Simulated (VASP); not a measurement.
# Be in VASP: notebook

The runs below take Be through single point, relaxation of cell and atoms, with PBE.

Program: VASP 6.6.1. These are calculated values, not measurements. Logs are shortened: lines on timing, memory, paths and dates and some standing lists are left out, and cuts for length are marked.

### 1 The cell of the first run

The typed cell holds 8 atoms: a = 4.052 Å, b = 4.052 Å, c = 4.052 Å, α = 95.55°, β = 95.55°, γ = 95.55°.

### 2 Single point, PBE

INCAR reads:

```
SYSTEM = Be
ALGO     = Normal         ! electronic algorithm
EDIFF    = 1E-6           ! SCF threshold, eV
ENCUT    = 520            ! plane-wave cutoff, eV
GGA      = PE             ! functional
ISIF     = 2              ! what is computed and relaxed
ISMEAR   = 0              ! smearing method
LASPH    = .True.         ! aspherical terms in the spheres
LCHARG   = .True.         ! write CHGCAR
LELF     = .True.         ! ELF
LREAL    = .False.        ! projectors in reciprocal space
LVHAR    = .True.       
LWAVE    = .False.        ! write WAVECAR
NBANDS   = 18             ! bands
NELM     = 80             ! most SCF steps
PREC     = Accurate       ! precision mode
SIGMA    = 0.2            ! smearing width, eV
```

KPOINTS reads:

```
k-points
0
Gamma
  6 6 6
  0 0 0
```

POSCAR reads:

```
Be
1.0
    3.0007644952      1.7325921927      2.1011401901
   -3.0007093041      1.7324656371      2.1011728036
   -0.0000807721     -3.4650657675      2.1011787232
Be
8
Direct
    0.8068901406      0.1930855958      0.4999812866
    0.6943065527      0.3056863387     -0.0000113339
    0.2516002220      0.2516109024      0.2516178867
    0.1931162951      0.4999786884      0.8068908600
    0.4999857796      0.8068586251      0.1931054362
    0.7484454227      0.7484326417      0.7484255365
   -0.0000052921      0.6943525499      0.3056681735
    0.3056608794     -0.0000053421      0.6943221545
```

Potentials or basis: VASP PAW PBE potentials, release 64 (Be).

Command:

```console
> cat potpaw_PBE.64/Be/POTCAR > POTCAR
> mpirun -np 1 vasp_std > vasp.out
```

OUTCAR:

```text
SYSTEM = Be
   EDIFF = 1E-6
   ENCUT = 520
   GGA = PE
   ISIF = 2
   ISMEAR = 0
   LASPH = .True.
   LREAL = .False.
   NELM = 80
   PREC = Accurate

 ion  position               nearest neighbor table
   1  0.807  0.193  0.500-   5 2.12   4 2.12   2 2.14   2 2.14   6 2.15   3 2.15   7 2.33   8 2.33
                             8 2.34   7 2.34
   2  0.694  0.306  1.000-   8 2.12   7 2.12   1 2.14   1 2.14   6 2.15   3 2.15   4 2.33   5 2.33
                             4 2.34   5 2.34
   3  0.252  0.252  0.252-   8 2.15   7 2.15   2 2.15   4 2.15   1 2.15   5 2.15
   4  0.193  0.500  0.807-   5 2.12   1 2.12   8 2.14   8 2.14   6 2.15   3 2.15   2 2.33   7 2.33
                             2 2.34   7 2.34
   5  0.500  0.807  0.193-   4 2.12   1 2.12   7 2.14   7 2.14   6 2.15   3 2.15   8 2.33   2 2.33
                             2 2.34   8 2.34
   6  0.748  0.748  0.748-   2 2.15   7 2.15   8 2.15   1 2.15   4 2.15   5 2.15
   7  1.000  0.694  0.306-   8 2.12   2 2.12   5 2.14   5 2.14   3 2.15   6 2.15   1 2.33   4 2.33
                             4 2.34   1 2.34
   8  0.306  1.000  0.694-   7 2.12   2 2.12   4 2.14   4 2.14   3 2.15   6 2.15   1 2.33   5 2.33
                             5 2.34   1 2.34

  LATTYP: Found a base centered monoclinic cell.
 ALAT       =     9.0908858332
 B/A-ratio  =     0.6601916004
 C/A-ratio  =     0.4457471555
 COS(beta)  =    -0.8052845240

  Lattice vectors:

 A1 = (   3.0007900762,   1.7326001304,  -4.2023515268)
 A2 = (  -0.0000551911,  -3.4650578298,  -4.2023129937)
 A3 = (  -3.0007093041,   1.7324656371,   2.1011728036)

Analysis of symmetry for initial positions (statically):
=====================================================================
 Subroutine PRICEL returns:
 Original cell was already a primitive cell.

 Routine SETGRP: Setting up the symmetry group for a
 base centered monoclinic supercell.

 Subroutine GETGRP returns: Found  1 space group operations
 (whereof  1 operations were pure point group operations)
 out of a pool of  4 trial point group operations.

The static configuration has the point symmetry C_1 .

Analysis of symmetry for dynamics (positions and initial velocities):
=====================================================================
 Subroutine PRICEL returns:
 Original cell was already a primitive cell.

 Routine SETGRP: Setting up the symmetry group for a
 base centered monoclinic supercell.

 Subroutine GETGRP returns: Found  1 space group operations
 (whereof  1 operations were pure point group operations)
 out of a pool of  4 trial point group operations.

The dynamic configuration has the point symmetry C_1 .

 Subroutine INISYM returns: Found  1 space group operations
 (whereof  1 operations are pure point group operations),
 and found     1 'primitive' translations

----------------------------------------------------------------------------------------

                                     Primitive cell

  volume of cell :      65.5421

  direct lattice vectors                    reciprocal lattice vectors
     3.000764495  1.732592193  2.101140190     0.166624571  0.096195548  0.158643030
    -3.000709304  1.732465637  2.101172804    -0.166626904  0.096202496  0.158641678
    -0.000080772 -3.465065768  2.101178723     0.000004919 -0.192396009  0.158641990

  length of vectors
     4.052314568  4.052236501  4.052361386     0.249369088  0.249372467  0.249366208

  position of ions in fractional coordinates (direct lattice)
     0.806890141  0.193085596  0.499981287
     0.694306553  0.305686339  0.999988666
     0.251600222  0.251610902  0.251617887
     0.193116295  0.499978688  0.806890860
     0.499985780  0.806858625  0.193105436
     0.748445423  0.748432642  0.748425537
     0.999994708  0.694352550  0.305668174
     0.305660879  0.999994658  0.694322155

  ion indices of the primitive-cell ions
   primitive index   ion index
                 1           1
                 2           2
                 3           3
                 4           4
                 5           5
                 6           6
                 7           7
                 8           8

----------------------------------------------------------------------------------------

 KPOINTS: k-points

Automatic generation of k-mesh.
 Grid dimensions read from file:
 generate k-points for:    6    6    6

 Generating k-lattice:

  Cartesian coordinates                     Fractional coordinates (reciprocal lattice)
     0.027770762  0.016032591  0.026440505     0.166666667 -0.000000000 -0.000000000
    -0.027771151  0.016033749  0.026440280    -0.000000000  0.166666667  0.000000000
     0.000000820 -0.032066002  0.026440332     0.000000000  0.000000000  0.166666667

  Length of vectors
     0.041561515  0.041562078  0.041561035

  Shift w.r.t. Gamma in fractional coordinates (k-lattice)
     0.000000000  0.000000000  0.000000000

 Subroutine IBZKPT returns following result:
 ===========================================

 Found    112 irreducible k-points:

 Following reciprocal coordinates:
            Coordinates               Weight
  0.000000  0.000000  0.000000      1.000000
  0.166667  0.000000  0.000000      2.000000
  0.000000 -0.000000 -0.166667      2.000000
  0.333333 -0.000000  0.000000      2.000000
  0.000000  0.000000 -0.333333      2.000000
  0.500000  0.000000  0.000000      1.000000
[... 16 lines left out ...]
  0.000000 -0.333333 -0.333333      2.000000
  0.500000  0.333333 -0.000000      2.000000
 [... further k-points ...]
   k-points           NKPTS =    112   k-points in BZ     NKDIM =    112   number of bands    NBANDS=     18
   number of dos      NEDOS =    301   number of ions     NIONS =      8
   total plane-waves  NPLWV =  27000
   dimension x,y,z NGX =    30 NGY =   30 NGZ =   30
   dimension x,y,z NGXF=    60 NGYF=   60 NGZF=   60
   ions per type =               8
   NGX,Y,Z   is equivalent  to a cutoff of  12.31, 12.31, 12.31 a.u.
   NGXF,Y,Z  is equivalent  to a cutoff of  24.61, 24.62, 24.61 a.u.
 SYSTEM =  Be
   PREC   = accura    normal or accurate (medium, high low for compatibility)
   ISTART =      0    job   : 0-new  1-cont  2-samecut
   ICHARG =      2    charge: 1-file 2-atom 10-const
   ISPIN  =      1    spin polarized calculation?
   LNONCOLLINEAR =      F non collinear calculations
   LSORBIT =      F    spin-orbit coupling
   LASPH  =      T    aspherical Exc in radial PAW
   ENCUT  =  520.0 eV  38.22 Ry    6.18 a.u.   7.53  7.53  7.53*2*pi/ulx,y,z
   NELM   =     80;   NELMIN=  2; NELMDL= -5     # of ELM steps
   EDIFF  = 0.1E-05   stopping-criterion for ELM
   LREAL  =      F    real-space projection
   EDIFFG = 0.1E-04   stopping-criterion for IOM
   NSW    =      0    number of steps for IOM
   IBRION =     -1    ionic relax: 0-MD 1-quasi-New 2-CG
   NFREE  =      0    steps in history (QN), initial steepest desc. (CG)
   ISIF   =      2    stress and relaxation
   ISYM   =      2    0-nonsym 1-usesym 2-fastsym
   POTIM  = 0.5000    time-step for ionic-motion
   TEBEG  =    0.0;   TEEND  =   0.0 temperature during run
   PSTRESS=    0.0 pullay stress
   NELECT =      16.0000    total number of electrons
   NUPDOWN=      -1.0000    fix difference up-down
   EMIN   =  10.00;   EMAX   =-10.00  energy-range for DOS
   EFERMI =   0.00;   METHOD = LEGACY
   ISMEAR =     0;   SIGMA  =   0.20  broadening in eV -4-tet -1-fermi 0-gaus
   EFERMI_NEDOS =   21; number of points for ismear=-14 and -15
   IALGO  =     38    algorithm
   IMIX   =      4    mixing-type and parameters
     AMIX     =   0.40;   BMIX     =  1.00
     AMIX_MAG =   1.60;   BMIX_MAG =  1.00
  volume/ion in A,a.u.               =       8.19        55.29
  Fermi-wavevector in a.u.,A,eV,Ry     =   1.023155  1.933482 14.243205  1.046846
  Thomas-Fermi vector in A             =   2.156873
   LORBIT       =      0    0 simple, 1 ext, 2 COOP (PROOUT), +10 PAW based schemes
   GGA     = PE    functional components
   LHFCALC =     F    Hartree Fock is set to
   AEXX    =    0.0000 exact exchange contribution
   IVDW    =     0    specifies the selected vdW correction
   LEPSILON=     F    determine dielectric tensor
   LRPA    =     F    only Hartree local field effects (RPA)
 non-spin polarized calculation
 Gauss-broadening in eV      SIGMA  =   0.20
  energy-cutoff  :      520.00
  volume of cell :       65.54
 maximum number of plane-waves:      1799
   NGX = 15   NGY = 15   NGZ = 15

 number of electron      16.0000000 magnetization

 Free energy of the ion-electron system (eV)
  ---------------------------------------------------
  ext. energy  EPLUGINS =         0.00000000
  ---------------------------------------------------
  free energy    TOTEN  =       -29.84658853 eV

  energy without entropy =      -29.84105846  energy(sigma->0) =      -29.84382350

 E-fermi :   6.4615     XC(G=0): -10.4577

 val. band max:        6.2279887797   @ k =   0.1667   0.1667  -0.0000
 cond. band min:       6.4639039324   @ k =   0.3333   0.3333   0.3333
 fundamental gap:      0.2359151527
 Fermi energy:         6.4615198435

 k-point     1 :       0.0000    0.0000    0.0000
  band No.  band energies     occupation
      1      -4.4283      2.00000
      2       1.4047      2.00000
      3       1.4054      2.00000
      4       2.7168      2.00000
      5       3.0559      2.00000
      6       3.0563      2.00000
[... 10 lines left out ...]
     17      12.9673      0.00000
     18      13.2818      0.00000

 k-point     2 :       0.1667    0.0000    0.0000
  band No.  band energies     occupation
      1      -4.2369      2.00000
      2       0.2555      2.00000
      3       1.5694      2.00000
      4       2.3675      2.00000
      5       3.1808      2.00000
      6       3.3179      2.00000
[... 10 lines left out ...]
     17      14.5566      0.00000
     18      14.5792      0.00000

 k-point     3 :       0.0000   -0.0000   -0.1667
  band No.  band energies     occupation
      1      -4.2369      2.00000
      2       0.2553      2.00000
      3       1.5699      2.00000
      4       2.3672      2.00000
      5       3.1809      2.00000
      6       3.3176      2.00000
[... 10 lines left out ...]
     17      14.5570      0.00000
     18      14.5785      0.00000

 k-point     4 :       0.3333   -0.0000    0.0000
  band No.  band energies     occupation
      1      -3.6622      2.00000
      2      -1.3773      2.00000
      3       2.0489      2.00000
      4       2.6779      2.00000
      5       3.4704      2.00000
      6       3.5881      2.00000
[... 375 lines left out ...]
      4       2.1482      2.00000
      5       2.5954      2.00000
      6       4.0299      2.00000
[... 10 lines left out ...]
     17      15.5212      0.00000
     18      16.3510      0.00000

 k-point    23 :       0.0000   -0.3333   -0.3333
  band No.  band energies     occupation
      1      -2.7292      2.00000
      2      -1.0188      2.00000
      3      -0.8512      2.00000
      4       2.1482      2.00000
      5       2.5954      2.00000
      6       4.0296      2.00000
[... 10 lines left out ...]
     17      15.5214      0.00000
     18      16.3499      0.00000

 k-point    24 :       0.5000    0.3333   -0.0000
  band No.  band energies     occupation
      1      -2.1880      2.00000
      2      -1.6925      2.00000
      3      -0.1453      2.00000
      4       0.7839      2.00000
      5       2.9751      2.00000
      6       4.1501      2.00000
[... 10 lines left out ...]
     17      14.8525      0.00000
     18      15.9272      0.00000

 [... further k-points ...]

------------------------ aborting loop because EDIFF is reached ----------------------------------------

  FORCE on cell =-STRESS in cart. coord.  units (eV):
  Direction    XX          YY          ZZ          XY          YZ          ZX
  --------------------------------------------------------------------------------------
  -------------------------------------------------------------------------------------
  Total        0.0664297      0.0626933      0.0545505     -0.0028475      0.0006170      0.0007411
  in kB        1.6238754      1.5325391      1.3334887     -0.0696077      0.0150819      0.0181162
  external PRESSURE =       1.4966344 kB  Pullay stress =       0.0000000 kB

 VOLUME and BASIS-vectors are now :
 -----------------------------------------------------------------------------
  energy-cutoff  :      520.00
  volume of cell :       65.54
      direct lattice vectors                 reciprocal lattice vectors
     3.000764495  1.732592193  2.101140190     0.166624571  0.096195548  0.158643030
    -3.000709304  1.732465637  2.101172804    -0.166626904  0.096202496  0.158641678
    -0.000080772 -3.465065768  2.101178723     0.000004919 -0.192396009  0.158641990

 POSITION                                       TOTAL-FORCE (eV/Angst)
 -----------------------------------------------------------------------------------
      1.84185      0.00006      3.15165        -0.004008     -0.000131      0.000619
      1.16609     -1.73249      4.20229         0.002827     -0.000089      0.000006
     -0.00004     -0.00004      1.58602         0.000367      0.000379     -0.001428
     -0.92086     -1.59514      3.15173         0.000959      0.003231     -0.000062
     -0.92082      1.59500      3.15164         0.001204     -0.002468      0.000555
      0.00002      0.00004      4.71775        -0.000379     -0.000458      0.000886
      0.91717      1.87636      4.20235        -0.000541      0.001706     -0.000597
     -2.08353     -0.14383      4.20229        -0.000429     -0.002171      0.000021
 -----------------------------------------------------------------------------------
    total drift:                                0.000001     -0.000001     -0.000001

  FREE ENERGIE OF THE ION-ELECTRON SYSTEM (eV)
  ---------------------------------------------------
  free  energy   TOTEN  =       -29.8465885317 eV

  energy  without entropy=      -29.8410584641  energy(sigma->0) =      -29.84382350
```

Run time: 2.4 min. Hardware: 1 thread of Intel Xeon 8259CL, shared host; peak memory 0.22 GiB.

What came out:

* Free energy: -29.8466 eV
* Pressure: 0.1 GPa
* Largest force: 0.004 eV/Å
* Band gap on the k mesh: zero (bands 8 and 9 overlap by 1.93 eV)

Forces on the atoms (eV/Å):
```
Be  -0.004  0.000  0.001
Be   0.003  0.000  0.000
Be   0.000  0.000 -0.001
Be   0.001  0.003  0.000
Be   0.001 -0.002  0.001
Be   0.000  0.000  0.001
Be  -0.001  0.002 -0.001
Be   0.000 -0.002  0.000
```

(Part 1 of 2 ends here.)

The gap in the log of VASP goes by the Fermi energy; the results here count the filled bands.